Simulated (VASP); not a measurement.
A run of VASP 6.6.1 is set up as follows.

File INCAR:

```
SYSTEM = In3PN2
ALGO = Normal ; EDIFF = 1E-6
ENCUT = 600 ; GGA = PE
GGA_COMPAT = .FALSE. ; ISIF = 2
ISMEAR = 0 ; LASPH = .TRUE.
LCHARG = .FALSE. ; LREAL = .FALSE.
LWAVE = .FALSE. ; NBANDS = 36
NELM = 120 ; PREC = Accurate
SIGMA = 0.15
```

KPOINTS

```
k-points
0
G
  3 3 2
  0 0 0
```

The input POSCAR:

```
In3PN2
1.0
    3.4761472771      0.0000000000      0.0000000000
    0.0000000000      3.4761472771      0.0000000000
    0.0000000000      0.0000000000      9.7972094842
In P N
3 1 2
Direct
    0.0000000000      0.5000000000      0.3858695443
    0.5000000000      0.0000000000      0.6141304557
    0.5000000000      0.5000000000      0.0000000000
    0.0000000000      0.0000000000      0.0000000000
    0.0000000000      0.5000000000      0.6152509418
    0.5000000000      0.0000000000      0.3847490582
```

Potentials or basis: VASP PAW PBE potentials, release 64 (In_d, P, N).

Launch:

```console
$ cat potpaw_PBE.64/In_d/POTCAR potpaw_PBE.64/P/POTCAR potpaw_PBE.64/N/POTCAR > POTCAR
$ mpirun -np 1 vasp_std > vasp.out
```

(1) Predict the largest force.

(2) What does it give for the band gap on the k mesh?

Answers

(1) 0.055 eV/Å.

(2) zero (bands 27 and 28 overlap by 0.68 eV).

Caveat: the k points lie up to 0.60 Å⁻¹ apart, too coarse for converged energies and pressures of a metal; semilocal functionals underestimate gaps, and a narrow one can read as zero; spin-orbit coupling is left out, which moves the levels of the heavy elements.

The PBE single point behind this (6 atoms in its input) needed 46 s of wall time on one MPI rank of Intel Xeon 8481C. The host was shared with other jobs, which can slow a run.
